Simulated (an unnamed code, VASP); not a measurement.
## Rb3NaH in VASP and in the unnamed code

File INCAR:

```
PREC = Accurate
ENCUT = 600
EDIFF = 1E-7
ISMEAR = 0
SIGMA = 0.1
LREAL = False
LASPH = True
NELM = 100
ALGO = Normal
ISIF = 3
LWAVE = False
LCHARG = False
GGA = PE
IBRION = 2
NSW = 100
EDIFFG = -0.01
```

Contents of KPOINTS:

```
regular mesh
0
Gamma
  6 6 6
```

Contents of POSCAR:

```
Rb3NaH
1.0
    6.2849757346      0.0000000000      0.0000000000
    0.0000000000      6.2849757346      0.0000000000
    0.0000000000      0.0000000000      6.2849757346
Rb Na H
3 1 1
Direct
    0.5000000000      0.0000000000      0.5000000000
    0.5000000000      0.5000000000      0.0000000000
    0.0000000000      0.5000000000      0.5000000000
    0.0000000000      0.0000000000      0.0000000000
    0.5000000000      0.5000000000      0.5000000000
```

Input for the unnamed code:

```yaml
crystal:
  lattice:
    - [6.2849757346, 0.0, 0.0]
    - [0.0, 6.2849757346, 0.0]
    - [0.0, 0.0, 6.2849757346]
  atoms:
    - { symbol: Rb, position: [0.5, 0.0, 0.5] }
    - { symbol: Rb, position: [0.5, 0.5, 0.0] }
    - { symbol: Rb, position: [0.0, 0.5, 0.5] }
    - { symbol: Na, position: [0.0, 0.0, 0.0] }
    - { symbol: H, position: [0.5, 0.5, 0.5] }
basis:
  ecutwfc: 420
kpoints:
  mp_grid: { grid: [6, 6, 6] }
hamiltonian:
  xc: pbe
scf:
  occupations: { method: gaussian, width: 0.1 }
output:
  forces: true
  stress: true
  eigenvalues: true
  write_density: true
  write_potential: true
  elf: true
  volumetric_format: npy
relax:
  adjacent_minimum: "off"
  f_tol: 0.01
  max_steps: 80
  cell: { stress_tol: 0.05 }
```

Change from the starting cell: species swapped into the KMgH3 type (Pm-3m, No. 221).

Alike in both runs: task relaxation of cell and atoms; functional PBE; k mesh 6 × 6 × 6; occupations gaussian, width 0.1 eV; no spin polarisation.

```csv
,VASP,unnamed code
version,VASP 6.6.1,unnamed code
potentials or method,"VASP PAW PBE potentials, release 64 (Rb_sv, Na_pv, H)","scalar-relativistic, plane waves, PAW"
plane-wave cutoff (eV),600,420
valence electrons in the cell,35,37
```

```csv
,VASP,unnamed code,unnamed code less VASP
"gap on the k mesh at the Fermi level, each at its own relaxed structure (eV)",none,none,-
relaxed volume (Å³/atom),50.20,50.19,-0.008
relaxed length of the cell vector where the two differ most in proportion (Å),6.308,6.308,-0.0003
```

A gap of «none» marks a metal or a gap that the smearing closes. VASP's potentials hold 35 valence electrons a cell and the unnamed code's 37, so a difference there can come from the potentials and not from the codes.

Time and hardware:

- unnamed code: 31 s of wall time on 1 thread of an Arm Neoverse V2, started by `dft run input.yaml --threads 1 --pin off --max-ram 2048MiB --backend cpu --events-out ev --progress --plain --runs-dir out`.

Each time is that of a single run on a shared host, so it is rough. The unnamed code's time covers its whole relaxation, of 4 steps. The unnamed code was a development build. These times show the scale of the cost.
